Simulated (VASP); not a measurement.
TiTeSe, 3 atoms in the cell. Symmetry: P3m1, No. 156, trigonal system. Conventional cell: a = 3.716 Å, b = 3.716 Å, c = 6.690 Å, α = 90.00°, β = 90.00°, γ = 120.00°. Ti (site symmetry 3m) has 3 Se at 2.56 Å and 3 Te at 2.82 Å within 3.4 Å. Te (site symmetry 3m) has 3 Ti at 2.82 Å and 6 Te at 3.72 Å and 3 Se at 3.87 Å within 3.9 Å. Se (site symmetry 3m) has 3 Ti at 2.56 Å within 3.4 Å. 

| Quantity | Value |
| --- | --- |
| Program | VASP 6.6.1 |
| Task | single point |
| Functional | r2SCAN |
| Potentials or basis | VASP PAW PBE potentials, release 64 (Ti_sv, Te, Se) |
| Cutoff | 550 eV |
| k mesh | 5 × 5 × 3 |
| Occupations | fermi-dirac, width 0.1 eV |
| Spin | no spin polarisation |
| Dipole correction | no |
| Further INCAR settings | ALGO = Normal; EDIFF = 1e-06; NBANDS = 19 |

Potentials or basis: VASP PAW PBE potentials, release 64 (Ti_sv, Te, Se).

Command:

```bash
$ cat potpaw_PBE.64/Ti_sv/POTCAR potpaw_PBE.64/Te/POTCAR potpaw_PBE.64/Se/POTCAR > POTCAR
$ cp INCAR.step1 INCAR
$ mpirun -np 1 vasp_std > vasp.out
$ cp INCAR.step2 INCAR
$ mpirun -np 1 vasp_std > vasp.out
```

Hardware: 1 thread of Intel Xeon 8481C, with other jobs on the host.

**Question.** How long does it take, and how much memory?

**Answer.** Wall time 2.7 min on 1 thread of Intel Xeon 8481C, on a shared host, peak memory 0.22 GiB. Counts: k points 12.
